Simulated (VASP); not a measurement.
# CrO2 in VASP: single point with PBEsol

Aim: the single point of CrO2 with PBEsol.

All numbers are computed with VASP 6.6.1; they aren't measurements. Logs are shortened: lines on timing, memory, paths and dates and some standing lists are left out, and cuts for length are marked.

## Step 1: The cell of the first run

The cell holds a slab with vacuum, 3 atoms: a = 2.587 Å, b = 2.587 Å, c = 13.701 Å, α = 90.00°, β = 90.00°, γ = 120.00°.

## Step 2: Single point, PBEsol

The input, INCAR:

```
SYSTEM = CrO2
ALGO = Normal ; EDIFF = 1E-6
ENCUT = 700 ; GGA = PS
GGA_COMPAT = .False. ; ISIF = 2
ISMEAR = 0 ; LASPH = .True.
LCHARG = .False. ; LREAL = .False.
LWAVE = .False. ; NBANDS = 20
NELM = 120 ; PREC = Accurate
SIGMA = 0.02
```

The input, KPOINTS:

```
k-points
0
Gamma
  18 18 4
  0 0 0
```

The input, POSCAR:

```
CrO2
1.0
    2.5871391603      0.0000000000      0.0000000000
   -1.2935695802      2.2405282359      0.0000000000
    0.0000000000      0.0000000000     13.7008388361
Cr O
1 2
Direct
    0.3333333333      0.6666666667      0.0000000000
    0.6666666667      0.3333333333      0.9161609889
    0.6666666667      0.3333333333      0.0838390111
```

Potentials or basis: VASP PAW PBE potentials, release 64 (Cr_sv, O).

Command:

```console
$ cat potpaw_PBE.64/Cr_sv/POTCAR potpaw_PBE.64/O/POTCAR > POTCAR
$ mpirun -np 1 vasp_std > vasp.out
```

OUTCAR:

```text
SYSTEM = CrO2
   EDIFF = 1E-6
   ENCUT = 700
   GGA = PS
   ISIF = 2
   ISMEAR = 0
   LASPH = .True.
   LREAL = .False.
   NELM = 120
   PREC = Accurate

 ion  position               nearest neighbor table
   1  0.333  0.667  0.000-   2 1.88   3 1.88   2 1.88   3 1.88   2 1.88   3 1.88
   2  0.667  0.333  0.916-   1 1.88   1 1.88   1 1.88
   3  0.667  0.333  0.084-   1 1.88   1 1.88   1 1.88

  LATTYP: Found a hexagonal cell.
 ALAT       =     2.5871391603
 C/A-ratio  =     5.2957486966

  Lattice vectors:

 A1 = (   2.5871391603,   0.0000000000,   0.0000000000)
 A2 = (  -1.2935695802,   2.2405282359,   0.0000000000)
 A3 = (   0.0000000000,   0.0000000000,  13.7008388361)

Analysis of symmetry for initial positions (statically):
=====================================================================
 Subroutine PRICEL returns:
 Original cell was already a primitive cell.

 Routine SETGRP: Setting up the symmetry group for a
 hexagonal supercell.

 Subroutine GETGRP returns: Found 12 space group operations
 (whereof 12 operations were pure point group operations)
 out of a pool of 24 trial point group operations.

The static configuration has the point symmetry D_3h.

Analysis of symmetry for dynamics (positions and initial velocities):
=====================================================================
 Subroutine PRICEL returns:
 Original cell was already a primitive cell.

 Routine SETGRP: Setting up the symmetry group for a
 hexagonal supercell.

 Subroutine GETGRP returns: Found 12 space group operations
 (whereof 12 operations were pure point group operations)
 out of a pool of 24 trial point group operations.

The dynamic configuration has the point symmetry D_3h.

 Subroutine INISYM returns: Found 12 space group operations
 (whereof 12 operations are pure point group operations),
 and found     1 'primitive' translations

----------------------------------------------------------------------------------------

                                     Primitive cell

  volume of cell :      79.4177

  direct lattice vectors                    reciprocal lattice vectors
     2.587139160  0.000000000  0.000000000     0.386527333  0.223161660  0.000000000
    -1.293569580  2.240528236  0.000000000     0.000000000  0.446323320  0.000000000
[... 77 lines left out ...]
 SYSTEM =  CrO2
   PREC   = accura    normal or accurate (medium, high low for compatibility)
   ISTART =      0    job   : 0-new  1-cont  2-samecut
   ICHARG =      2    charge: 1-file 2-atom 10-const
   ISPIN  =      1    spin polarized calculation?
   LNONCOLLINEAR =      F non collinear calculations
   LSORBIT =      F    spin-orbit coupling
   LASPH  =      T    aspherical Exc in radial PAW
   ENCUT  =  700.0 eV  51.45 Ry    7.17 a.u.   5.58  5.58 29.56*2*pi/ulx,y,z
   NELM   =    120;   NELMIN=  2; NELMDL= -5     # of ELM steps
   EDIFF  = 0.1E-05   stopping-criterion for ELM
   LREAL  =      F    real-space projection
   EDIFFG = 0.1E-04   stopping-criterion for IOM
   NSW    =      0    number of steps for IOM
   IBRION =     -1    ionic relax: 0-MD 1-quasi-New 2-CG
   NFREE  =      0    steps in history (QN), initial steepest desc. (CG)
   ISIF   =      2    stress and relaxation
   ISYM   =      2    0-nonsym 1-usesym 2-fastsym
   POTIM  = 0.5000    time-step for ionic-motion
   TEBEG  =    0.0;   TEEND  =   0.0 temperature during run
   PSTRESS=    0.0 pullay stress
   NELECT =      26.0000    total number of electrons
   NUPDOWN=      -1.0000    fix difference up-down
   EMIN   =  10.00;   EMAX   =-10.00  energy-range for DOS
   EFERMI =   0.00;   METHOD = LEGACY
   ISMEAR =     0;   SIGMA  =   0.02  broadening in eV -4-tet -1-fermi 0-gaus
   EFERMI_NEDOS =   21; number of points for ismear=-14 and -15
   IALGO  =     38    algorithm
   IMIX   =      4    mixing-type and parameters
     AMIX     =   0.40;   BMIX     =  1.00
     AMIX_MAG =   1.60;   BMIX_MAG =  1.00
  volume/ion in A,a.u.               =      26.47       178.65
  Fermi-wavevector in a.u.,A,eV,Ry     =   1.128306  2.132189 17.321223  1.273074
  Thomas-Fermi vector in A             =   2.264995
   LORBIT       =      0    0 simple, 1 ext, 2 COOP (PROOUT), +10 PAW based schemes
   GGA     = PS    functional components
   LHFCALC =     F    Hartree Fock is set to
   AEXX    =    0.0000 exact exchange contribution
   IVDW    =     0    specifies the selected vdW correction
   LEPSILON=     F    determine dielectric tensor
   LRPA    =     F    only Hartree local field effects (RPA)
 non-spin polarized calculation
 Gauss-broadening in eV      SIGMA  =   0.02
  energy-cutoff  :      700.00
  volume of cell :       79.42
 maximum number of plane-waves:      3408
 NGX is ok and might be reduce to    24

 number of electron      25.9999991 magnetization

 Free energy of the ion-electron system (eV)
  ---------------------------------------------------
  ext. energy  EPLUGINS =         0.00000000
  ---------------------------------------------------
  free energy    TOTEN  =       -26.31422579 eV

  energy without entropy =      -26.31422579  energy(sigma->0) =      -26.31422579

 E-fermi :  -2.1731     XC(G=0):  -4.8492

 val. band max:       -2.2577802438   @ k =   0.0000   0.0000   0.0000
 cond. band min:      -1.7771536198   @ k =   0.3333   0.3333   0.0000
 fundamental gap:      0.4806266240
 Fermi energy:        -2.1731403074

 k-point     1 :       0.0000    0.0000    0.0000
  band No.  band energies     occupation
      1     -75.0412      2.00000
      2     -46.4583      2.00000
      3     -46.1887      2.00000
      4     -46.1887      2.00000
      5     -22.9539      2.00000
      6     -21.0687      2.00000
[... 541 lines left out ...]
     19      10.4807      0.00000
     20      10.6804      0.00000

 [... further k-points ...]
[... 5 lines left out ...]
  --------------------------------------------------------------------------------------
  -------------------------------------------------------------------------------------
  Total       -0.0126807     -0.0126807     -0.0300571      0.0000000      0.0000000     -0.0000000
  in kB       -0.2558220     -0.2558220     -0.6063734      0.0000000      0.0000000     -0.0000000
  external PRESSURE =      -0.3726724 kB  Pullay stress =       0.0000000 kB

 VOLUME and BASIS-vectors are now :
 -----------------------------------------------------------------------------
  energy-cutoff  :      700.00
  volume of cell :       79.42
      direct lattice vectors                 reciprocal lattice vectors
     2.587139160  0.000000000  0.000000000     0.386527333  0.223161660  0.000000000
    -1.293569580  2.240528236  0.000000000     0.000000000  0.446323320  0.000000000
     0.000000000  0.000000000 13.700838836     0.000000000  0.000000000  0.072988232

 POSITION                                       TOTAL-FORCE (eV/Angst)
 -----------------------------------------------------------------------------------
     -0.00000      1.49369      0.00000         0.000000     -0.000000      0.000000
      1.29357      0.74684     12.55217         0.000000      0.000000     -0.032125
      1.29357      0.74684      1.14866        -0.000000     -0.000000      0.032125
 -----------------------------------------------------------------------------------
    total drift:                                0.000000     -0.000000      0.000000

  FREE ENERGIE OF THE ION-ELECTRON SYSTEM (eV)
  ---------------------------------------------------
  free  energy   TOTEN  =       -26.3142257861 eV

  energy  without entropy=      -26.3142257861  energy(sigma->0) =      -26.31422579
```

OSZICAR:

```text
N       E                     dE             d eps       ncg     rms          rms(c)
DAV:   1     0.422347251498E+03    0.42235E+03   -0.15446E+04  5068   0.344E+03
DAV:   2     0.122717853303E+02   -0.41008E+03   -0.39397E+03  5444   0.677E+02
DAV:   3    -0.298803491116E+02   -0.42152E+02   -0.41316E+02  5836   0.192E+02
[... 13 lines left out ...]
DAV:  17    -0.263141541051E+02   -0.98819E-04   -0.12461E-05  5216   0.371E-02    0.114E-02
DAV:  18    -0.263142159109E+02   -0.61806E-04   -0.49008E-06  4988   0.125E-02    0.603E-03
DAV:  19    -0.263142229778E+02   -0.70670E-05   -0.70171E-07  4052   0.130E-02    0.557E-03
DAV:  20    -0.263142254924E+02   -0.25146E-05   -0.23297E-07  3192   0.619E-03    0.481E-03
DAV:  21    -0.263142257861E+02   -0.29374E-06   -0.69759E-08  3372   0.320E-03
   1 F= -.26314226E+02 E0= -.26314226E+02  d E =-.568172E-12
```

It took 4.4 min on 1 thread of Intel Xeon Platinum 8559C (Emerald Rapids), shared host; peak memory 0.41 GiB.

What came out:

| Quantity | Value |
| --- | --- |
| Free energy | -26.3142 eV |
| Largest force | 0.032 eV/Å |
| Band gap on the k mesh | 0.48 eV (least direct gap 1.73 eV) |

Forces in eV/Å, atoms in the order of the input:
```
Cr   0.000  0.000  0.000
O    0.000  0.000 -0.032
O    0.000  0.000  0.032
```

Levels at points of the mesh, in eV from the valence-band top:
```csv
k point,band 10,band 11,band 12,band 13,band 14,band 15,band 16,band 17
"(0.00, 0.00, 0.00)",-3.35,-3.35,-2.72,0.00,1.73,1.73,1.77,1.77
"(0.50, 0.00, 0.00)",-5.06,-3.09,-2.71,-1.17,1.13,1.44,2.80,3.30
"(0.00, 0.00, 0.50)",-3.35,-3.35,-2.72,0.00,1.73,1.73,1.77,1.77
"(0.50, 0.00, 0.50)",-5.06,-3.09,-2.71,-1.17,1.13,1.44,2.80,3.30
```

Caveat: there is no dipole correction, which matters where the two faces differ; the PAW data sets were made with another functional, which shifts forces and pressure a little; the run has no spin polarisation. Spin polarisation is off, so any magnetic state and its effect on volume and gap are missing.
